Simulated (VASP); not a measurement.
# Sc3TlAs4 in VASP: single point with PBEsol

Aim: the single point of Sc3TlAs4 with PBEsol.

All numbers are computed with VASP 6.6.1; they aren't measurements. Logs are shortened: lines on timing, memory, paths and dates and some standing lists are left out, and cuts for length are marked.

## Step 1: The cell of the first run

The typed cell holds 8 atoms: a = 6.795 Å, b = 6.795 Å, c = 6.879 Å, α = 100.39°, β = 100.39°, γ = 33.16°.

## Step 2: Single point, PBEsol

File INCAR:

```
ALGO = Normal
EDIFF = 1E-6
ENCUT = 500
GGA = PS
GGA_COMPAT = F
ISIF = 2
ISMEAR = -1
LASPH = T
LCHARG = F
LREAL = F
LWAVE = F
NBANDS = 43
NELM = 120
PREC = Accurate
SIGMA = 0.05
```

File KPOINTS:

```
k-points
0
Gamma
  6 6 4
```

File POSCAR:

```
Sc3TlAs4
1.0
    6.5118652892     -1.9389597730     -0.0599929930
    6.5120129872      1.9394512035     -0.0599184361
   -1.2320800793      0.0000756266      6.7680219200
Sc Tl As
3 1 4
Direct
    0.4996364574      0.5007028487      0.5001941872
    0.7352579697      0.7363362039      0.2437333418
    0.2640247247      0.2650696217      0.7567393227
   -0.0003796909      0.0007986852      0.0002241879
    0.3634331778      0.3644417770      0.1458406699
    0.6357890032      0.6370201727      0.8545689294
    0.1253741527      0.1264892068      0.3957334184
    0.8739064721      0.8749229651      0.6047365436
```

Potentials or basis: VASP PAW PBE potentials, release 64 (Sc_sv, Tl_d, As).

The run is started by

```
cat potpaw_PBE.64/Sc_sv/POTCAR potpaw_PBE.64/Tl_d/POTCAR potpaw_PBE.64/As/POTCAR > POTCAR
mpirun -np 1 vasp_std > vasp.out
```

OUTCAR:

```text
EDIFF = 1E-6
   ENCUT = 500
   GGA = PS
   ISIF = 2
   ISMEAR = -1
   LASPH = T
   LREAL = F
   NELM = 120
   PREC = Accurate

 ion  position               nearest neighbor table
   1  0.500  0.501  0.500-   7 2.72   8 2.72   7 2.72   8 2.72   5 2.73   6 2.73
   2  0.735  0.736  0.244-   5 2.72   5 2.72   7 2.73   7 2.73   6 2.75   8 2.78   4 3.75   4 3.75

   3  0.264  0.265  0.757-   6 2.72   6 2.72   8 2.73   8 2.73   5 2.75   7 2.78   4 3.75   4 3.75

   4  1.000  0.001  0.000-   7 2.90   8 2.90   6 2.93   6 2.93   5 2.93   5 2.93   2 3.75   2 3.75
                             3 3.75   3 3.75
   5  0.363  0.364  0.146-   2 2.72   2 2.72   1 2.73   3 2.75   4 2.93   4 2.93
   6  0.636  0.637  0.855-   3 2.72   3 2.72   1 2.73   2 2.75   4 2.93   4 2.93
   7  0.125  0.126  0.396-   1 2.72   1 2.72   2 2.73   2 2.73   3 2.78   4 2.90
   8  0.874  0.875  0.605-   1 2.72   1 2.72   3 2.73   3 2.73   2 2.78   4 2.90

  LATTYP: Found a base centered monoclinic cell.
 ALAT       =    32.5835272788
 B/A-ratio  =     0.1190298075
 C/A-ratio  =     0.2111267577
 COS(beta)  =    -0.9197155780

  Lattice vectors:

 A1 = (   8.9760254478,  -1.9391110262, -13.5960368330)
 A2 = (   8.9761731458,   1.9392999503, -13.5959622761)
 A3 = (  -1.2320800793,   0.0000756266,   6.7680219200)

Analysis of symmetry for initial positions (statically):
=====================================================================
 Subroutine PRICEL returns:
 Original cell was already a primitive cell.

 Routine SETGRP: Setting up the symmetry group for a
 base centered monoclinic supercell.

 Subroutine GETGRP returns: Found  1 space group operations
 (whereof  1 operations were pure point group operations)
 out of a pool of  4 trial point group operations.

The static configuration has the point symmetry C_1 .

Analysis of symmetry for dynamics (positions and initial velocities):
=====================================================================
 Subroutine PRICEL returns:
 Original cell was already a primitive cell.

 Routine SETGRP: Setting up the symmetry group for a
 base centered monoclinic supercell.

 Subroutine GETGRP returns: Found  1 space group operations
 (whereof  1 operations were pure point group operations)
 out of a pool of  4 trial point group operations.

The dynamic configuration has the point symmetry C_1 .

 Subroutine INISYM returns: Found  1 space group operations
 (whereof  1 operations are pure point group operations),
 and found     1 'primitive' translations

----------------------------------------------------------------------------------------

                                     Primitive cell

  volume of cell :     170.6465

  direct lattice vectors                    reciprocal lattice vectors
     6.511865289 -1.938959773 -0.059992993     0.076920726 -0.257840753  0.014005864
     6.512012987  1.939451203 -0.059918436     0.076901182  0.257834356  0.013996544
    -1.232080079  0.000075627  6.768021920     0.001362659 -0.000002897  0.148001723

  length of vectors
     6.794670978  6.794952122  6.879254468     0.269434252  0.269422068  0.148007996

  position of ions in fractional coordinates (direct lattice)
     0.499636457  0.500702849  0.500194187
     0.735257970  0.736336204  0.243733342
     0.264024725  0.265069622  0.756739323
     0.999620309  0.000798685  0.000224188
     0.363433178  0.364441777  0.145840670
     0.635789003  0.637020173  0.854568929
     0.125374153  0.126489207  0.395733418
     0.873906472  0.874922965  0.604736544

  ion indices of the primitive-cell ions
   primitive index   ion index
                 1           1
                 2           2
                 3           3
                 4           4
                 5           5
                 6           6
                 7           7
                 8           8

----------------------------------------------------------------------------------------

 KPOINTS: k-points

Automatic generation of k-mesh.
 Grid dimensions read from file:
 generate k-points for:    6    6    4

 Generating k-lattice:

  Cartesian coordinates                     Fractional coordinates (reciprocal lattice)
     0.012820121 -0.042973459  0.002334311     0.166666667 -0.000000000  0.000000000
     0.012816864  0.042972393  0.002332757    -0.000000000  0.166666667  0.000000000
     0.000340665 -0.000000724  0.037000431    -0.000000000 -0.000000000  0.250000000

  Length of vectors
     0.044905709  0.044903678  0.037001999

  Shift w.r.t. Gamma in fractional coordinates (k-lattice)
     0.000000000  0.000000000  0.000000000

 Subroutine IBZKPT returns following result:
 ===========================================

 Found     76 irreducible k-points:

 Following reciprocal coordinates:
            Coordinates               Weight
  0.000000  0.000000  0.000000      1.000000
  0.166667 -0.000000  0.000000      2.000000
  0.333333 -0.000000  0.000000      2.000000
  0.500000 -0.000000  0.000000      1.000000
 -0.000000  0.166667  0.000000      2.000000
  0.166667  0.166667  0.000000      2.000000
[... 16 lines left out ...]
  0.333333  0.000000  0.250000      2.000000
  0.500000 -0.000000  0.250000      2.000000
 [... further k-points ...]
   k-points           NKPTS =     76   k-points in BZ     NKDIM =     76   number of bands    NBANDS=     43
   number of dos      NEDOS =    301   number of ions     NIONS =      8
   total plane-waves  NPLWV = 125000
   dimension x,y,z NGX =    50 NGY =   50 NGZ =   50
   dimension x,y,z NGXF=   100 NGYF=  100 NGZF=  100
   ions per type =               3   1   4
   NGX,Y,Z   is equivalent  to a cutoff of  12.23, 12.23, 12.08 a.u.
   NGXF,Y,Z  is equivalent  to a cutoff of  24.47, 24.47, 24.17 a.u.
 SYSTEM =  unknown system
   PREC   = accura    normal or accurate (medium, high low for compatibility)
   ISTART =      0    job   : 0-new  1-cont  2-samecut
   ICHARG =      2    charge: 1-file 2-atom 10-const
   ISPIN  =      1    spin polarized calculation?
   LNONCOLLINEAR =      F non collinear calculations
   LSORBIT =      F    spin-orbit coupling
   LASPH  =      T    aspherical Exc in radial PAW
   ENCUT  =  500.0 eV  36.75 Ry    6.06 a.u.  12.39 12.39 12.54*2*pi/ulx,y,z
   NELM   =    120;   NELMIN=  2; NELMDL= -5     # of ELM steps
   EDIFF  = 0.1E-05   stopping-criterion for ELM
   LREAL  =      F    real-space projection
   EDIFFG = 0.1E-04   stopping-criterion for IOM
   NSW    =      0    number of steps for IOM
   IBRION =     -1    ionic relax: 0-MD 1-quasi-New 2-CG
   NFREE  =      0    steps in history (QN), initial steepest desc. (CG)
   ISIF   =      2    stress and relaxation
   ISYM   =      2    0-nonsym 1-usesym 2-fastsym
   POTIM  = 0.5000    time-step for ionic-motion
   TEBEG  =    0.0;   TEEND  =   0.0 temperature during run
   PSTRESS=    0.0 pullay stress
   NELECT =      66.0000    total number of electrons
   NUPDOWN=      -1.0000    fix difference up-down
   EMIN   =  10.00;   EMAX   =-10.00  energy-range for DOS
   EFERMI =   0.00;   METHOD = LEGACY
   ISMEAR =    -1;   SIGMA  =   0.05  broadening in eV -4-tet -1-fermi 0-gaus
   EFERMI_NEDOS =   21; number of points for ismear=-14 and -15
   IALGO  =     38    algorithm
   IMIX   =      4    mixing-type and parameters
     AMIX     =   0.40;   BMIX     =  1.00
     AMIX_MAG =   1.60;   BMIX_MAG =  1.00
  volume/ion in A,a.u.               =      21.33       143.95
  Fermi-wavevector in a.u.,A,eV,Ry     =   1.192771  2.254010 19.357040  1.422702
  Thomas-Fermi vector in A             =   2.328801
   LORBIT       =      0    0 simple, 1 ext, 2 COOP (PROOUT), +10 PAW based schemes
   GGA     = PS    functional components
   LHFCALC =     F    Hartree Fock is set to
   AEXX    =    0.0000 exact exchange contribution
   IVDW    =     0    specifies the selected vdW correction
   LEPSILON=     F    determine dielectric tensor
   LRPA    =     F    only Hartree local field effects (RPA)
 non-spin polarized calculation
  energy-cutoff  :      500.00
  volume of cell :      170.65
 maximum number of plane-waves:      4353
 NGX is ok and might be reduce to    50

 number of electron      65.9999998 magnetization

 Free energy of the ion-electron system (eV)
  ---------------------------------------------------
  ext. energy  EPLUGINS =         0.00000000
  ---------------------------------------------------
  free energy    TOTEN  =       -49.65800240 eV

  energy without entropy =      -49.61310395  energy(sigma->0) =      -49.63555318

 E-fermi :   4.9949     XC(G=0): -10.5021

 val. band max:        4.9948863010   @ k =  -0.1667   0.5000   0.2500
 cond. band min:       4.9951962985   @ k =   0.5000  -0.1667   0.2500
 fundamental gap:      0.0003099975
 Fermi energy:         4.9949192014

 k-point     1 :       0.0000    0.0000    0.0000
  band No.  band energies     occupation
      1     -44.2818      2.00000
      2     -44.2780      2.00000
      3     -44.2335      2.00000
      4     -23.0578      2.00000
      5     -23.0575      2.00000
      6     -23.0205      2.00000
[... 35 lines left out ...]
     42       7.8144      0.00000
     43       7.8643      0.00000

 k-point     2 :       0.1667   -0.0000    0.0000
  band No.  band energies     occupation
      1     -44.2809      2.00000
      2     -44.2776      2.00000
      3     -44.2329      2.00000
      4     -23.0554      2.00000
      5     -23.0534      2.00000
      6     -23.0182      2.00000
[... 35 lines left out ...]
     42       7.6117      0.00000
     43       7.6611      0.00000

 k-point     3 :       0.3333   -0.0000    0.0000
  band No.  band energies     occupation
      1     -44.2790      2.00000
      2     -44.2771      2.00000
      3     -44.2317      2.00000
      4     -23.0490      2.00000
      5     -23.0471      2.00000
      6     -23.0240      2.00000
[... 919 lines left out ...]
      6     -23.0256      2.00000
[... 35 lines left out ...]
     42       7.7210      0.00000
     43       7.9696      0.00000

 k-point    24 :       0.5000   -0.0000    0.2500
  band No.  band energies     occupation
      1     -44.2775      2.00000
      2     -44.2772      2.00000
      3     -44.2310      2.00000
      4     -23.0508      2.00000
      5     -23.0486      2.00000
      6     -23.0329      2.00000
[... 35 lines left out ...]
     42       7.7824      0.00000
     43       7.8882      0.00000

 [... further k-points ...]

------------------------ aborting loop because EDIFF is reached ----------------------------------------

  FORCE on cell =-STRESS in cart. coord.  units (eV):
  Direction    XX          YY          ZZ          XY          YZ          ZX
  --------------------------------------------------------------------------------------
  -------------------------------------------------------------------------------------
  Total        0.2649794      0.2488427      0.2396554     -0.0016432      0.0004169     -0.0060873
  in kB        2.4878561      2.3363509      2.2500924     -0.0154279      0.0039147     -0.0571525
  external PRESSURE =       2.3580998 kB  Pullay stress =       0.0000000 kB

 VOLUME and BASIS-vectors are now :
 -----------------------------------------------------------------------------
  energy-cutoff  :      500.00
  volume of cell :      170.65
      direct lattice vectors                 reciprocal lattice vectors
     6.511865289 -1.938959773 -0.059992993     0.076920726 -0.257840753  0.014005864
     6.512012987  1.939451203 -0.059918436     0.076901182  0.257834356  0.013996544
    -1.232080079  0.000075627  6.768021920     0.001362659 -0.000002897  0.148001723

 POSITION                                       TOTAL-FORCE (eV/Angst)
 -----------------------------------------------------------------------------------
      5.89787      0.00235      3.32535        -0.001045      0.000009      0.000512
      9.28263      0.00247      1.56136         0.003176      0.000114     -0.006107
      2.51307      0.00221      5.08991        -0.001603      0.000558      0.005246
      6.51432     -1.93667     -0.05850        -0.001287     -0.000202     -0.000095
      4.56019      0.00215      0.94341        -0.004047      0.000457     -0.000341
      7.23556      0.00276      5.70743         0.004316     -0.000930      0.001026
      1.15254      0.00225      2.66323        -0.005517     -0.000380     -0.000218
     10.64319      0.00245      3.98802         0.006006      0.000374     -0.000022
 -----------------------------------------------------------------------------------
    total drift:                                0.000097      0.000021      0.000056

  FREE ENERGIE OF THE ION-ELECTRON SYSTEM (eV)
  ---------------------------------------------------
  free  energy   TOTEN  =       -49.6580024046 eV

  energy  without entropy=      -49.6131039455  energy(sigma->0) =      -49.63555318
```

Run time: 19 min. Hardware: 1 thread of Intel Xeon 8259CL, shared host; peak memory 0.66 GiB.

What came out:

```
Free energy            : -49.6580 eV
Pressure               : 0.2 GPa
Largest force          : 0.007 eV/Å
Band gap on the k mesh : zero (bands 33 and 34 overlap by 1.33 eV)
```

Forces on the atoms (eV/Å):
```
Sc  -0.001  0.000  0.001
Sc   0.003  0.000 -0.006
Sc  -0.002  0.001  0.005
Tl  -0.001  0.000  0.000
As  -0.004  0.000  0.000
As   0.004 -0.001  0.001
As  -0.006  0.000  0.000
As   0.006  0.000  0.000
```

Caveat: the PAW data sets were made with another functional, which shifts forces and pressure a little; spin-orbit coupling is left out, which moves the levels of the heavy elements.
